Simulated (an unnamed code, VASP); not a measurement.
Two plane-wave programs on TiAl2

```
CELL_PARAMETERS angstrom
1.93514 -5.97825 0.00000
1.93514 5.97825 0.00000
0.00000 0.00000 3.92661
ATOMIC_POSITIONS crystal
Ti 0.65611 0.34389 0.00000
Ti 0.34389 0.65611 0.00000
Al 0.00000 0.00000 0.00000
Al 0.82700 0.17300 0.50000
Al 0.17300 0.82700 0.50000
Al 0.50000 0.50000 0.50000
```

Alike in both runs: task electric field gradients; functional LDA; k mesh 10 × 10 × 10; occupations fermi-dirac, width 0.15 eV; no spin polarisation.

|  | VASP | unnamed code |
| --- | --- | --- |
| version | VASP 6.6.1 | unnamed code |
| potentials or method | VASP PAW LDA potentials, release 64 (Ti_sv, Al) | scalar-relativistic, plane waves, PAW |
| plane-wave cutoff (eV) | 400 | 420 |
| valence electrons in the cell | 36 | 36 |

|  | VASP | unnamed code | unnamed code less VASP |
| --- | --- | --- | --- |
| gap on the k mesh at the Fermi level (eV) | none | none | - |
| pressure (GPa) | 0.0 | 0.0 | +0.05 |
| size of Vzz on the site where it differs most (V/Å²) | 16.2 | 17.0 | +0.78 |

LDA's correlation is that of Perdew and Zunger in VASP and of Perdew and Wang (1992) in the unnamed code. A gap of «none» marks a metal or a gap that the smearing closes.

Run times:

- unnamed code: 12 s of wall time on 2 threads of an Arm Neoverse V1, started by `dft run input.yaml --threads 2 --pin off --max-ram 6144MiB --backend cpu --events-out ev --progress --plain --runs-dir out`.

Each time is that of a single run on a shared host, so it is rough. A time includes anything else that the run computed. The unnamed code was a development build. These times show the scale of the cost.
